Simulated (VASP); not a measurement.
# Hf3NbO (R-3m) in VASP: notebook

The runs below take Hf3NbO through single point, relaxation of cell and atoms, with PBE.

Everything below comes from runs of VASP 6.6.1. Logs are shortened: lines on timing, memory, paths and dates and some standing lists are left out, and cuts for length are marked.

## (1) The cell of the first run

Symmetry: R-3m, No. 166, trigonal system. The conventional cell has a = 5.567 Å, b = 5.567 Å, c = 13.759 Å, α = 90.00°, β = 90.00°, γ = 120.00°. Within 3.7 Å of Hf (site symmetry 2/m) lie 4 Hf at 2.78 Å and 2 O at 2.78 Å and 2 Nb at 2.80 Å. Within 3.7 Å of Nb (site symmetry -3m) lie 6 Hf at 2.80 Å. Within 3.7 Å of O (site symmetry -3m) lie 6 Hf at 2.78 Å.

The cell was generated, and may not be a known phase.

## (2) Single point, PBE

INCAR

```
PREC = Accurate ; ENCUT = 600
EDIFF = 1E-6 ; ISMEAR = 0
SIGMA = 0.1 ; LREAL = F
LASPH = T ; NELM = 120
ALGO = Normal ; ISIF = 2
LWAVE = F ; LCHARG = T
GGA = PE ; LELF = T
LVHAR = T ; NBANDS = 32
GGA_COMPAT = F
```

KPOINTS

```
regular mesh
0
Gamma
  6 6 6
```

POSCAR

```
Hf3NbO
1.0
    2.7834990696      1.6070539388      4.5863293569
   -2.7834990696      1.6070539388      4.5863293569
    0.0000000000     -3.2141078725      4.5863293586
Hf Nb O
3 1 1
Direct
    0.5000000000      0.5000000000      0.0000000000
    0.0000000000      0.5000000000      0.5000000000
    0.5000000000      0.0000000000      0.5000000000
    0.5000000000      0.5000000000      0.5000000000
    0.0000000000      0.0000000000      0.0000000000
```

Potentials or basis: VASP PAW PBE potentials, release 64 (Hf_pv, Nb_sv, O).

Launch:

```console
> cat potpaw_PBE.64/Hf_pv/POTCAR potpaw_PBE.64/Nb_sv/POTCAR potpaw_PBE.64/O/POTCAR > POTCAR
> mpirun -np 1 vasp_std > vasp.out
```

OUTCAR:

```text
PREC = Accurate
   ENCUT = 600
   EDIFF = 1E-6
   ISMEAR = 0
   LREAL = F
   LASPH = T
   NELM = 120
   ISIF = 2
   GGA = PE

 ion  position               nearest neighbor table
   1  0.500  0.500  0.000-   2 2.78   3 2.78   3 2.78   2 2.78   5 2.78   5 2.78   4 2.80   4 2.80

   2  0.000  0.500  0.500-   1 2.78   5 2.78   5 2.78   1 2.78   3 2.78   3 2.78   4 2.80   4 2.80

   3  0.500  0.000  0.500-   1 2.78   5 2.78   1 2.78   5 2.78   2 2.78   2 2.78   4 2.80   4 2.80

   4  0.500  0.500  0.500-   1 2.80   1 2.80   3 2.80   2 2.80   3 2.80   2 2.80
   5  0.000  0.000  0.000-   2 2.78   3 2.78   2 2.78   3 2.78   1 2.78   1 2.78

  LATTYP: Found a trigonal (rhomboedric) cell.
 ALAT       =     5.6004380545
 COS(alpha) =     0.5059531203

  Lattice vectors:

 A1 = (   2.7834990696,   1.6070539388,   4.5863293569)
 A2 = (  -2.7834990696,   1.6070539388,   4.5863293569)
 A3 = (   0.0000000000,  -3.2141078725,   4.5863293586)

Analysis of symmetry for initial positions (statically):
=====================================================================
 Subroutine PRICEL returns:
 Original cell was already a primitive cell.

 Routine SETGRP: Setting up the symmetry group for a
 trigonal (rhombohedral) supercell.

 Subroutine GETGRP returns: Found 12 space group operations
 (whereof 12 operations were pure point group operations)
 out of a pool of 12 trial point group operations.

The static configuration has the point symmetry D_3d.

Analysis of symmetry for dynamics (positions and initial velocities):
=====================================================================
 Subroutine PRICEL returns:
 Original cell was already a primitive cell.

 Routine SETGRP: Setting up the symmetry group for a
 trigonal (rhombohedral) supercell.

 Subroutine GETGRP returns: Found 12 space group operations
 (whereof 12 operations were pure point group operations)
 out of a pool of 12 trial point group operations.

The dynamic configuration has the point symmetry D_3d.

 Subroutine INISYM returns: Found 12 space group operations
 (whereof 12 operations are pure point group operations),
 and found     1 'primitive' translations

----------------------------------------------------------------------------------------

                                     Primitive cell
[... 96 lines left out ...]
   NELM   =    120;   NELMIN=  2; NELMDL= -5     # of ELM steps
   EDIFF  = 0.1E-05   stopping-criterion for ELM
   LREAL  =      F    real-space projection
   EDIFFG = 0.1E-04   stopping-criterion for IOM
   NSW    =      0    number of steps for IOM
   IBRION =     -1    ionic relax: 0-MD 1-quasi-New 2-CG
   NFREE  =      0    steps in history (QN), initial steepest desc. (CG)
   ISIF   =      2    stress and relaxation
   ISYM   =      2    0-nonsym 1-usesym 2-fastsym
   POTIM  = 0.5000    time-step for ionic-motion
   TEBEG  =    0.0;   TEEND  =   0.0 temperature during run
   PSTRESS=    0.0 pullay stress
   NELECT =      49.0000    total number of electrons
   NUPDOWN=      -1.0000    fix difference up-down
   EMIN   =  10.00;   EMAX   =-10.00  energy-range for DOS
   EFERMI =   0.00;   METHOD = LEGACY
   ISMEAR =     0;   SIGMA  =   0.10  broadening in eV -4-tet -1-fermi 0-gaus
   EFERMI_NEDOS =   21; number of points for ismear=-14 and -15
   IALGO  =     38    algorithm
   IMIX   =      4    mixing-type and parameters
     AMIX     =   0.40;   BMIX     =  1.00
     AMIX_MAG =   1.60;   BMIX_MAG =  1.00
  volume/ion in A,a.u.               =      24.62       166.14
  Fermi-wavevector in a.u.,A,eV,Ry     =   1.204280  2.275759 19.732402  1.450291
  Thomas-Fermi vector in A             =   2.340010
   LORBIT       =      0    0 simple, 1 ext, 2 COOP (PROOUT), +10 PAW based schemes
   GGA     = PE    functional components
   LHFCALC =     F    Hartree Fock is set to
   AEXX    =    0.0000 exact exchange contribution
   IVDW    =     0    specifies the selected vdW correction
   LEPSILON=     F    determine dielectric tensor
   LRPA    =     F    only Hartree local field effects (RPA)
 non-spin polarized calculation
 Gauss-broadening in eV      SIGMA  =   0.10
  energy-cutoff  :      600.00
  volume of cell :      123.09
 maximum number of plane-waves:      4122
 NGX is ok and might be reduce to    48

 number of electron      49.0000001 magnetization

 Free energy of the ion-electron system (eV)
  ---------------------------------------------------
  ext. energy  EPLUGINS =         0.00000000
  ---------------------------------------------------
  free energy    TOTEN  =       -39.36170595 eV

  energy without entropy =      -39.33290663  energy(sigma->0) =      -39.34730629

 E-fermi :   3.3391     XC(G=0):  -9.8019

 val. band max:        3.3311955571   @ k =  -0.3333   0.3333   0.1667
 cond. band min:       3.3582996736   @ k =   0.5000   0.1667   0.1667
 fundamental gap:      0.0271041165
 Fermi energy:         3.3390859903

 k-point     1 :       0.0000    0.0000    0.0000
  band No.  band energies     occupation
      1     -50.9934      2.00000
      2     -28.4129      2.00000
      3     -27.7543      2.00000
      4     -27.7543      2.00000
      5     -27.6812      2.00000
      6     -27.4473      2.00000
[... 829 lines left out ...]
     31       5.1379      0.00000
     32       5.7644      0.00000

 [... further k-points ...]

------------------------ aborting loop because EDIFF is reached ----------------------------------------

  FORCE on cell =-STRESS in cart. coord.  units (eV):
  Direction    XX          YY          ZZ          XY          YZ          ZX
  --------------------------------------------------------------------------------------
  -------------------------------------------------------------------------------------
  Total       -0.3412037     -0.3412037     -0.3148989      0.0000000      0.0000000      0.0000000
  in kB       -4.4410562     -4.4410562     -4.0986767      0.0000000      0.0000000      0.0000000
  external PRESSURE =      -4.3269297 kB  Pullay stress =       0.0000000 kB

 VOLUME and BASIS-vectors are now :
 -----------------------------------------------------------------------------
  energy-cutoff  :      600.00
  volume of cell :      123.09
      direct lattice vectors                 reciprocal lattice vectors
     2.783499070  1.607053939  4.586329357     0.179630022  0.103709442  0.072679764
    -2.783499070  1.607053939  4.586329357    -0.179630022  0.103709442  0.072679764
     0.000000000 -3.214107873  4.586329359     0.000000000 -0.207418883  0.072679764

 POSITION                                       TOTAL-FORCE (eV/Angst)
 -----------------------------------------------------------------------------------
      0.00000      1.60705      4.58633        -0.000000     -0.000000      0.000000
     -1.39175     -0.80353      4.58633         0.000000      0.000000      0.000000
      1.39175     -0.80353      4.58633        -0.000000     -0.000000      0.000000
      0.00000      0.00000      6.87949        -0.000000      0.000000     -0.000000
      0.00000      0.00000      0.00000        -0.000000     -0.000000      0.000000
 -----------------------------------------------------------------------------------
    total drift:                               -0.000000      0.000000     -0.000000

  FREE ENERGIE OF THE ION-ELECTRON SYSTEM (eV)
  ---------------------------------------------------
  free  energy   TOTEN  =       -39.3617059485 eV

  energy  without entropy=      -39.3329066348  energy(sigma->0) =      -39.34730629
```

stdout:

```text
POSCAR found type information on POSCAR HfNbO
 POSCAR found :  3 types and       5 ions
 scaLAPACK will be used
 LDA part: xc-table for (Slater+PW92), standard interpolation
 POSCAR, INCAR and KPOINTS ok, starting setup
 FFT: planning ... GRIDC
 FFT: planning ... GRID_SOFT
 FFT: planning ... GRID
 WAVECAR not read
 entering main loop
```

Run time: 4.6 min. Hardware: 1 thread of Oxide Virtual Turin-like, shared host; peak memory 0.37 GiB.

Results:

```
Free energy            : -39.3617 eV
Pressure               : -0.4 GPa
Band gap on the k mesh : zero (an odd number of electrons rules out a gap without spin polarisation)
```

Caveat: spin-orbit coupling is left out, which moves the levels of the heavy elements.

## (3) Relaxation of cell and atoms, PBE

This run uses another cell than the first one, of 18.03 Å³/atom.

INCAR

```
PREC = Accurate
ENCUT = 600
EDIFF = 1E-7
ISMEAR = 0
SIGMA = 0.1
LREAL = F
LASPH = T
NELM = 120
ALGO = Normal
ISIF = 3
LWAVE = F
LCHARG = F
GGA = PE
IBRION = 2
NSW = 90
EDIFFG = -0.04
GGA_COMPAT = F
NELMIN = 4
```

KPOINTS

```
Automatic mesh
0
Gamma
  6 6 6
```

POSCAR, as its differences from that of step 2:

```diff
@@ -2,5 +2,5 @@
 1.0
-    2.7834990696      1.6070539388      4.5863293569
-   -2.7834990696      1.6070539388      4.5863293569
-    0.0000000000     -3.2141078725      4.5863293586
+    2.3788009300      1.3734013600      4.5994562600
+   -2.3788009300      1.3734013600      4.5994562600
+    0.0000000000     -2.7468027100      4.5994562600
 Hf Nb O
```

Potentials or basis: VASP PAW PBE potentials, release 64 (Hf_pv, Nb_sv, O).

Launch:

```console
> cat potpaw_PBE.64/Hf_pv/POTCAR potpaw_PBE.64/Nb_sv/POTCAR potpaw_PBE.64/O/POTCAR > POTCAR
> mpirun -np 1 vasp_std > vasp.out
```

Run time: 24 min. Hardware: 1 thread of Oxide Virtual Turin-like, shared host; peak memory 0.37 GiB.

Results (log left out):

| Quantity | Value |
| --- | --- |
| Free energy | -39.3399 eV |
| Relaxed volume | 24.42 Å³/atom |
| Relaxed cell | a = 5.595 Å, b = 5.595 Å, c = 5.595 Å, α = 59.39°, β = 59.39°, γ = 59.39° |
| Space group after relaxing (to 0.1 Å) | R-3m (No. 166) |
| Energy gained by relaxing | 742.6 meV/atom |
| Ionic steps | 9 |
| Pressure after relaxing | 0.0 GPa |
| Band gap on the k mesh | zero (an odd number of electrons rules out a gap without spin polarisation) |

The path:
```csv
step,energy change (eV),largest force (eV/Å),pressure (GPa),volume (Å³)
1,0.0000,0.0000,40.40,90.16
2,-1.9541,0.0000,-11.62,162.28
3,-3.6478,0.0000,-0.72,124.86
4,-3.6477,0.0000,-0.32,124.09
5,-3.6814,0.0000,0.03,122.86
6,-3.7063,0.0000,0.70,120.99
7,-3.7073,0.0000,0.92,120.47
8,-3.7114,0.0000,-0.52,123.01
9,-3.7132,0.0000,-0.02,122.09
```

Final structure:
```yaml
crystal:
  lattice:
    - [2.77138, 1.60006, 4.58895]
    - [-2.77138, 1.60006, 4.58895]
    - [0.00000, -3.20011, 4.58895]
  atoms:
    - { symbol: Hf, position: [0.50000, 0.50000, 0.00000] }
    - { symbol: Hf, position: [0.00000, 0.50000, 0.50000] }
    - { symbol: Hf, position: [0.50000, 0.00000, 0.50000] }
    - { symbol: Nb, position: [0.50000, 0.50000, 0.50000] }
    - { symbol: O, position: [0.00000, 0.00000, 0.00000] }
```

Levels at points of the mesh, in eV from the Fermi level:
| k point | band 20 | band 21 | band 22 | band 23 | band 24 | band 25 | band 26 | band 27 | band 28 | band 29 |
| --- | --- | --- | --- | --- | --- | --- | --- | --- | --- | --- |
| (0.00, 0.00, 0.00) | -2.63 | -2.26 | -2.22 | -1.14 | -1.14 | -0.82 | -0.82 | 0.43 | 3.57 | 3.57 |
| (0.50, 0.00, 0.00) | -1.41 | -1.31 | -1.28 | -0.87 | 0.15 | 0.58 | 0.69 | 0.76 | 0.76 | 1.22 |
| (0.50, 0.50, 0.00) | -0.78 | -0.64 | -0.59 | -0.49 | 0.09 | 0.32 | 0.36 | 0.61 | 0.75 | 0.76 |
| (0.50, 0.50, 0.50) | -1.72 | -1.39 | -0.34 | -0.33 | 0.06 | 0.17 | 0.17 | 0.47 | 0.47 | 0.57 |

Caveat: the volume moved by over 15 % at a fixed basis, so the end points are rough; spin-orbit coupling is left out, which moves the levels of the heavy elements.

(Part 1 of 2 ends here.)

The gap in the log of VASP goes by the Fermi energy; the results here count the filled bands.